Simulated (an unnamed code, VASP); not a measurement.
# ZnCu in VASP and in the unnamed code

Contents of INCAR:

```
SYSTEM = ZnCu
PREC = Accurate
ENCUT = 520
EDIFF = 1E-7
ISMEAR = -1
SIGMA = 0.08
LREAL = .False.
LASPH = .True.
NELM = 100
ALGO = Normal
ISIF = 2
LWAVE = .False.
LCHARG = .True.
GGA = PE
LELF = .True.
LVHAR = .True.
NBANDS = 18
```

File KPOINTS:

```
Automatic mesh
0
Gamma
  14 14 14
  0 0 0
```

Contents of POSCAR:

```
ZnCu
1.0
    2.8853925032      0.0000000000      0.0000000000
    0.0000000000      2.8853925032      0.0000000000
    0.0000000000      0.0000000000      2.8853925032
Zn Cu
1 1
Direct
    0.5000000000      0.5000000000      0.5000000000
    0.0000000000      0.0000000000      0.0000000000
```

Input for the unnamed code:

```yaml
crystal:
  lattice:
    - [2.8853925032, 0.0, 0.0]
    - [0.0, 2.8853925032, 0.0]
    - [0.0, 0.0, 2.8853925032]
  atoms:
    - { symbol: Zn, position: [0.5, 0.5, 0.5] }
    - { symbol: Cu, position: [0.0, 0.0, 0.0] }
kpoints:
  mp_grid: { grid: [14, 14, 14] }
scf:
  occupations: { method: fermi_dirac, width: 0.08 }
hamiltonian:
  xc: pbe
  pseudopotentials: { kind: all_electron, lapw: { basis_error: 0.00025 } }
output:
  forces: true
  stress: true
  eigenvalues: true
```

Change from the starting cell: volume scaled by 0.9405.

Alike in both runs: task single point; functional PBE; k mesh 14 × 14 × 14; occupations fermi-dirac, width 0.08 eV; no spin polarisation.

|  | VASP | unnamed code |
| --- | --- | --- |
| version | VASP 6.6.1 | unnamed code |
| potentials or method | VASP PAW PBE potentials, release 64 (Zn, Cu), cutoff 520 eV | all-electron LAPW, scalar-relativistic |

The unnamed code gave:

- pressure (GPa): 11.3

Question: What did VASP give for the same quantities?

Answer: Pressure (GPa): 11.9.

The unnamed code ran all-electron here, and VASP with PAW potentials.
